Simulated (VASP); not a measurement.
# Lu (Im-3m) in VASP: notebook

Lu is run at these levels: PBEsol; tasks: single point.

All numbers are computed with VASP 6.6.1; they aren't measurements. Logs are shortened: lines on timing, memory, paths and dates and some standing lists are left out, and cuts for length are marked.

## Step 1: The cell of the first run

Symmetry: Im-3m, No. 229, cubic system. The conventional cell has a = 3.270 Å, b = 3.270 Å, c = 3.270 Å, α = 90.00°, β = 90.00°, γ = 90.00°. Within 3.7 Å of Lu (site symmetry m-3m) lie 14 Lu at 2.83 to 3.27 Å.

This isn't the form of Lu at room conditions, which is hcp.

## Step 2: Single point, PBEsol

INCAR

```
SYSTEM = Lu
ALGO     = Normal         ! electronic algorithm
EDIFF    = 1E-6           ! SCF threshold, eV
ENCUT    = 520            ! plane-wave cutoff, eV
GGA      = PS             ! functional
ISIF     = 2              ! what is computed and relaxed
ISMEAR   = -1             ! smearing method
LASPH    = .True.         ! aspherical terms in the spheres
LCHARG   = .False.        ! write CHGCAR
LREAL    = .False.        ! projectors in reciprocal space
LWAVE    = .False.        ! write WAVECAR
NBANDS   = 18             ! bands
NELM     = 80             ! most SCF steps
PREC     = Accurate       ! precision mode
SIGMA    = 0.1            ! smearing width, eV
```

KPOINTS

```
k-points
0
Gamma
  9 9 9
  0 0 0
```

POSCAR

```
Lu
1.0
    2.8316156905     -0.0000000157     -0.0000000272
   -0.9438718820      2.6696728805     -0.0000000272
   -0.9438718820     -1.3348364010      2.3120045569
Lu
1
Direct
    0.0000000000      0.0000000000      0.0000000000
```

Potentials or basis: VASP PAW PBE potentials, release 64 (Lu).

On the command line:

```bash
$ cat potpaw_PBE.64/Lu/POTCAR > POTCAR
$ mpirun -np 1 vasp_std > vasp.out
```

OUTCAR:

```text
SYSTEM = Lu
   EDIFF = 1E-6
   ENCUT = 520
   GGA = PS
   ISIF = 2
   ISMEAR = -1
   LASPH = .True.
   LREAL = .False.
   NELM = 80
   PREC = Accurate

 ion  position               nearest neighbor table
   1  0.000  0.000  0.000-

  LATTYP: Found a body centered cubic cell.
 ALAT       =     3.2696681622

  Lattice vectors:

 A1 = (   2.8316156905,  -0.0000000157,  -0.0000000272)
 A2 = (  -0.9438718820,   2.6696728805,  -0.0000000272)
 A3 = (  -0.9438718820,  -1.3348364010,   2.3120045569)

Analysis of symmetry for initial positions (statically):
=====================================================================
 Subroutine PRICEL returns:
 Original cell was already a primitive cell.

 Routine SETGRP: Setting up the symmetry group for a
 body centered cubic supercell.

 Subroutine GETGRP returns: Found 48 space group operations
 (whereof 48 operations were pure point group operations)
 out of a pool of 48 trial point group operations.

The static configuration has the point symmetry O_h .

Analysis of symmetry for dynamics (positions and initial velocities):
=====================================================================
 Subroutine PRICEL returns:
 Original cell was already a primitive cell.

 Routine SETGRP: Setting up the symmetry group for a
 body centered cubic supercell.

 Subroutine GETGRP returns: Found 48 space group operations
 (whereof 48 operations were pure point group operations)
 out of a pool of 48 trial point group operations.

The dynamic configuration has the point symmetry O_h .

 Subroutine INISYM returns: Found 48 space group operations
 (whereof 48 operations are pure point group operations),
 and found     1 'primitive' translations

----------------------------------------------------------------------------------------

                                     Primitive cell

  volume of cell :      17.4776

  direct lattice vectors                    reciprocal lattice vectors
     2.831615691 -0.000000016 -0.000000027     0.353155271  0.124859244  0.216262547
    -0.943871882  2.669672880 -0.000000027     0.000000004  0.374577731  0.216262547
    -0.943871882 -1.334836401  2.312004557     0.000000004  0.000000006  0.432525104

  length of vectors
     2.831615691  2.831615690  2.831615690     0.432525104  0.432525104  0.432525104

  position of ions in fractional coordinates (direct lattice)
     0.000000000  0.000000000  0.000000000

  ion indices of the primitive-cell ions
   primitive index   ion index
                 1           1

----------------------------------------------------------------------------------------

 KPOINTS: k-points

Automatic generation of k-mesh.
 Grid dimensions read from file:
 generate k-points for:    9    9    9

 Generating k-lattice:

  Cartesian coordinates                     Fractional coordinates (reciprocal lattice)
     0.039239475  0.013873249  0.024029172     0.111111111 -0.000000000 -0.000000000
     0.000000000  0.041619748  0.024029172    -0.000000000  0.111111111  0.000000000
     0.000000000  0.000000001  0.048058345    -0.000000000  0.000000000  0.111111111

  Length of vectors
     0.048058345  0.048058345  0.048058345

  Shift w.r.t. Gamma in fractional coordinates (k-lattice)
     0.000000000  0.000000000  0.000000000

 Subroutine IBZKPT returns following result:
 ===========================================

 Found     35 irreducible k-points:

 Following reciprocal coordinates:
            Coordinates               Weight
  0.000000  0.000000  0.000000      1.000000
  0.111111  0.000000 -0.000000     12.000000
  0.222222  0.000000 -0.000000     12.000000
  0.333333  0.000000 -0.000000     12.000000
  0.444444  0.000000 -0.000000     12.000000
  0.111111  0.111111 -0.000000     24.000000
[... 16 lines left out ...]
 -0.333333  0.444444  0.111111     48.000000
 -0.444444 -0.444444  0.111111     24.000000
 [... further k-points ...]
   k-points           NKPTS =     35   k-points in BZ     NKDIM =     35   number of bands    NBANDS=     18
   number of dos      NEDOS =    301   number of ions     NIONS =      1
   total plane-waves  NPLWV =  13824
   dimension x,y,z NGX =    24 NGY =   24 NGZ =   24
   dimension x,y,z NGXF=    48 NGYF=   48 NGZF=   48
   ions per type =               1
   NGX,Y,Z   is equivalent  to a cutoff of  14.09, 14.09, 14.09 a.u.
   NGXF,Y,Z  is equivalent  to a cutoff of  28.18, 28.18, 28.18 a.u.
 SYSTEM =  Lu
   PREC   = accura    normal or accurate (medium, high low for compatibility)
   ISTART =      0    job   : 0-new  1-cont  2-samecut
   ICHARG =      2    charge: 1-file 2-atom 10-const
   ISPIN  =      1    spin polarized calculation?
   LNONCOLLINEAR =      F non collinear calculations
   LSORBIT =      F    spin-orbit coupling
   LASPH  =      T    aspherical Exc in radial PAW
   ENCUT  =  520.0 eV  38.22 Ry    6.18 a.u.   5.26  5.26  5.26*2*pi/ulx,y,z
   NELM   =     80;   NELMIN=  2; NELMDL= -5     # of ELM steps
   EDIFF  = 0.1E-05   stopping-criterion for ELM
   LREAL  =      F    real-space projection
   EDIFFG = 0.1E-04   stopping-criterion for IOM
   NSW    =      0    number of steps for IOM
   IBRION =     -1    ionic relax: 0-MD 1-quasi-New 2-CG
   NFREE  =      0    steps in history (QN), initial steepest desc. (CG)
   ISIF   =      2    stress and relaxation
   ISYM   =      2    0-nonsym 1-usesym 2-fastsym
   POTIM  = 0.5000    time-step for ionic-motion
   TEBEG  =    0.0;   TEEND  =   0.0 temperature during run
   PSTRESS=    0.0 pullay stress
   NELECT =      25.0000    total number of electrons
   NUPDOWN=      -1.0000    fix difference up-down
   EMIN   =  10.00;   EMAX   =-10.00  energy-range for DOS
   EFERMI =   0.00;   METHOD = LEGACY
   ISMEAR =    -1;   SIGMA  =   0.10  broadening in eV -4-tet -1-fermi 0-gaus
   EFERMI_NEDOS =   21; number of points for ismear=-14 and -15
   IALGO  =     38    algorithm
   IMIX   =      4    mixing-type and parameters
     AMIX     =   0.40;   BMIX     =  1.00
     AMIX_MAG =   1.60;   BMIX_MAG =  1.00
  volume/ion in A,a.u.               =      17.48       117.94
  Fermi-wavevector in a.u.,A,eV,Ry     =   1.844567  3.485727 46.292847  3.402428
  Thomas-Fermi vector in A             =   2.896017
   LORBIT       =      0    0 simple, 1 ext, 2 COOP (PROOUT), +10 PAW based schemes
   GGA     = PS    functional components
   LHFCALC =     F    Hartree Fock is set to
   AEXX    =    0.0000 exact exchange contribution
   IVDW    =     0    specifies the selected vdW correction
   LEPSILON=     F    determine dielectric tensor
   LRPA    =     F    only Hartree local field effects (RPA)
 non-spin polarized calculation
  energy-cutoff  :      520.00
  volume of cell :       17.48
 maximum number of plane-waves:       479
 NGX is ok and might be reduce to    24
   NGX = 11   NGY = 11   NGZ = 11

 number of electron      25.0000007 magnetization

 Free energy of the ion-electron system (eV)
  ---------------------------------------------------
  ext. energy  EPLUGINS =         0.00000000
  ---------------------------------------------------
  free energy    TOTEN  =        -3.74819535 eV

  energy without entropy =       -3.69360545  energy(sigma->0) =       -3.72090040

 E-fermi :   4.3651     XC(G=0): -13.6054

 val. band max:        4.3462576764   @ k =   0.2222   0.1111   0.1111
 cond. band min:       4.3757849998   @ k =   0.3333   0.1111  -0.0000
 fundamental gap:      0.0295273234
 Fermi energy:         4.3650788183

 k-point     1 :       0.0000    0.0000    0.0000
  band No.  band energies     occupation
      1     -51.2838      2.00000
      2     -20.8622      2.00000
      3     -20.8622      2.00000
      4     -20.8622      2.00000
      5      -2.6943      2.00000
      6      -0.3500      2.00000
[... 10 lines left out ...]
     17      10.6607      0.00000
     18      19.2516      0.00000

 k-point     2 :       0.1111    0.0000   -0.0000
  band No.  band energies     occupation
      1     -51.2509      2.00000
      2     -21.1816      2.00000
      3     -20.9505      2.00000
      4     -20.8667      2.00000
      5      -2.0274      2.00000
      6      -0.3405      2.00000
[... 10 lines left out ...]
     17      10.6502      0.00000
     18      19.9201      0.00000

 k-point     3 :       0.2222    0.0000   -0.0000
  band No.  band energies     occupation
      1     -51.1668      2.00000
      2     -21.9262      2.00000
      3     -21.1679      2.00000
      4     -20.8784      2.00000
      5      -0.5173      2.00000
      6      -0.3222      2.00000
[... 10 lines left out ...]
     17      10.7972      0.00000
     18      20.7429      0.00000

 k-point     4 :       0.3333    0.0000   -0.0000
  band No.  band energies     occupation
      1     -51.0698      2.00000
      2     -22.6871      2.00000
      3     -21.4052      2.00000
      4     -20.8923      2.00000
      5      -0.3157      2.00000
      6      -0.2502      2.00000
[... 10 lines left out ...]
     17      12.5585      0.00000
     18      18.9282      0.00000

 k-point     5 :       0.4444    0.0000   -0.0000
  band No.  band energies     occupation
      1     -51.0056      2.00000
      2     -23.1457      2.00000
      3     -21.5547      2.00000
      4     -20.9016      2.00000
      5      -0.3204      2.00000
      6      -0.2416      2.00000
[... 10 lines left out ...]
     17      15.6262      0.00000
     18      16.8894      0.00000

 k-point     6 :       0.1111    0.1111   -0.0000
  band No.  band energies     occupation
      1     -51.1924      2.00000
      2     -21.6933      2.00000
      3     -21.0584      2.00000
      4     -20.9391      2.00000
      5      -0.8907      2.00000
      6      -0.3308      2.00000
[... 307 lines left out ...]
 k-point    21 :      -0.2222    0.3333    0.1111
  band No.  band energies     occupation
      1     -51.0535      2.00000
      2     -22.3881      2.00000
      3     -21.5476      2.00000
      4     -21.2238      2.00000
      5      -0.3274      2.00000
      6      -0.2389      2.00000
[... 10 lines left out ...]
     17      12.5676      0.00000
     18      19.5476      0.00000

 k-point    22 :      -0.4444    0.4444    0.1111
  band No.  band energies     occupation
      1     -50.9822      2.00000
      2     -23.0629      2.00000
      3     -21.6600      2.00000
      4     -21.1009      2.00000
      5      -0.3181      2.00000
      6      -0.2438      2.00000
[... 10 lines left out ...]
     17      15.4126      0.00000
     18      18.9687      0.00000

 k-point    23 :      -0.3333    0.4444    0.1111
  band No.  band energies     occupation
      1     -50.9783      2.00000
      2     -22.8003      2.00000
      3     -21.8394      2.00000
      4     -21.2403      2.00000
      5      -0.3038      2.00000
      6      -0.2514      2.00000
[... 10 lines left out ...]
     17      14.8214      0.00000
     18      19.5273      0.00000

 k-point    24 :      -0.4444   -0.4444    0.1111
  band No.  band energies     occupation
      1     -50.9484      2.00000
      2     -22.9597      2.00000
      3     -21.9552      2.00000
      4     -21.2399      2.00000
      5      -0.3010      2.00000
      6      -0.2620      2.00000
[... 10 lines left out ...]
     17      17.0438      0.00000
     18      18.4770      0.00000

 [... further k-points ...]

------------------------ aborting loop because EDIFF is reached ----------------------------------------

  FORCE on cell =-STRESS in cart. coord.  units (eV):
  Direction    XX          YY          ZZ          XY          YZ          ZX
  --------------------------------------------------------------------------------------
  -------------------------------------------------------------------------------------
  Total        5.0293586      5.0293586      5.0293586      0.0000000     -0.0000000      0.0000000
  in kB      461.0437582    461.0437582    461.0437581      0.0000000     -0.0000000      0.0000000
  external PRESSURE =     461.0437582 kB  Pullay stress =       0.0000000 kB

 VOLUME and BASIS-vectors are now :
 -----------------------------------------------------------------------------
  energy-cutoff  :      520.00
  volume of cell :       17.48
      direct lattice vectors                 reciprocal lattice vectors
     2.831615691 -0.000000016 -0.000000027     0.353155271  0.124859244  0.216262547
    -0.943871882  2.669672880 -0.000000027     0.000000004  0.374577731  0.216262547
    -0.943871882 -1.334836401  2.312004557     0.000000004  0.000000006  0.432525104

 POSITION                                       TOTAL-FORCE (eV/Angst)
 -----------------------------------------------------------------------------------
      0.00000      0.00000      0.00000        -0.000000     -0.000000      0.000000
 -----------------------------------------------------------------------------------
    total drift:                                0.000000     -0.000000      0.000000

  FREE ENERGIE OF THE ION-ELECTRON SYSTEM (eV)
  ---------------------------------------------------
  free  energy   TOTEN  =        -3.7481953543 eV

  energy  without entropy=       -3.6936054452  energy(sigma->0) =       -3.72090040
```

It took 29 s on 1 thread of AMD EPYC 7R13, shared host; peak memory 0.13 GiB.

Results:

```yaml
Free_energy: -3.7482 eV
Pressure: 46.1 GPa
Band_gap_on_the_k_mesh: zero (an odd number of electrons rules out a gap without spin polarisation)
```

Caveat: the cell stands under pressure; the PAW data sets were made with another functional, which shifts forces and pressure a little; spin-orbit coupling is left out, which moves the levels of the heavy elements.

(Continued in part 2 of 2.)

The gap in the log of VASP goes by the Fermi energy; the results here count the filled bands.